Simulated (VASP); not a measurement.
Crystal: AcSi.

```
Ac Si
1.0
     2.36888   -5.86305    0.00000
     2.36888    5.86305    0.00000
     0.00000    0.00000    4.09713
Ac Si
2 2
Direct
  0.85832 0.14168 0.25000
  0.14168 0.85832 0.75000
  0.56430 0.43570 0.25000
  0.43570 0.56430 0.75000
```

Base run:

| Property | Result |
| --- | --- |
| Program | VASP 6.6.1 |
| Functional | PBEsol |
| Potentials or basis | VASP PAW PBE potentials, release 64 (Ac, Si) |
| Cutoff | 500 eV |
| k mesh | 8 × 8 × 8 |
| Occupations | gaussian, width 0.05 eV |
| Spin | no spin polarisation |

Its results: band gap on the k mesh zero (bands 15 and 16 overlap by 1.30 eV); pressure -2.2 GPa; largest force 0.032 eV/Å.

Q: The run is repeated on the same cell with these changes: functional from PBEsol to PBE. What comes out?

A: Band gap on the k mesh zero (bands 15 and 16 overlap by 1.29 eV); pressure 0.0 GPa; largest force 0.009 eV/Å.

PBE binds less tightly than PBEsol, so the same cell stands under more pressure.

Caveats: spin-orbit coupling is left out, which moves the levels of the heavy elements; the PAW data sets were made with another functional, which shifts forces and pressure a little (at least some runs).

Wall times with 4 atoms in the input: PBE single point, 11 min; PBEsol single point, 11 min. They ran on one MPI rank of Intel Xeon 8259CL. Launch command: `mpirun -np 1 vasp_std > vasp.out`. Each time covers all that its run computed. The hosts were shared, so the times are rough.
